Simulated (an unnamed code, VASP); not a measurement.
## TiN in VASP and in the unnamed code

```
Ti N
1.0
     0.00000    2.08596    2.08596
     2.08596    0.00000    2.08596
     2.08596    2.08596    0.00000
Ti N
1 1
Direct
  0.00000 0.00000 0.00000
  0.50000 0.50000 0.50000
```

Alike in both runs: task relaxation of cell and atoms; functional LDA; k mesh 16 × 16 × 16; occupations fermi-dirac, width 0.15 eV; no spin polarisation.

|  | VASP | unnamed code |
| --- | --- | --- |
| version | VASP 6.6.1 | unnamed code |
| potentials or method | VASP PAW LDA potentials, release 64 (Ti_sv, N), cutoff 600 eV | scalar-relativistic, plane waves, PAW |
| valence electrons in the cell | 17 | 17 |

```tsv
	VASP	unnamed code	unnamed code less VASP
gap on the k mesh at the Fermi level, each at its own relaxed structure (eV)	none	none	-
relaxed volume (Å³/atom)	9.11	9.08	-0.029
relaxed cell length with the largest relative difference (Å)	2.954	2.951	-0.0031
```

LDA's correlation is that of Perdew and Zunger in VASP and of Perdew and Wang (1992) in the unnamed code. A gap of «none» marks a metal or a gap that the smearing closes.

How long it took:

|  | VASP | unnamed code |
| --- | --- | --- |
| wall time | not given | 2.9 s |
| run on | 1 core | 4 threads |
| processor | Intel Xeon 6975P-C | AMD EPYC 7R43 (Zen 3) |
| launch command | `mpirun -np 1 vasp_std > vasp.out` | `dft run input.yaml --threads 4 --pin off --max-ram 10240MiB --backend cpu --events-out ev --progress --plain --runs-dir out` |

Each run was timed once on a host shared with other jobs, which can slow it. The unnamed code's time covers its whole relaxation, of 4 steps. The unnamed code was a development build.
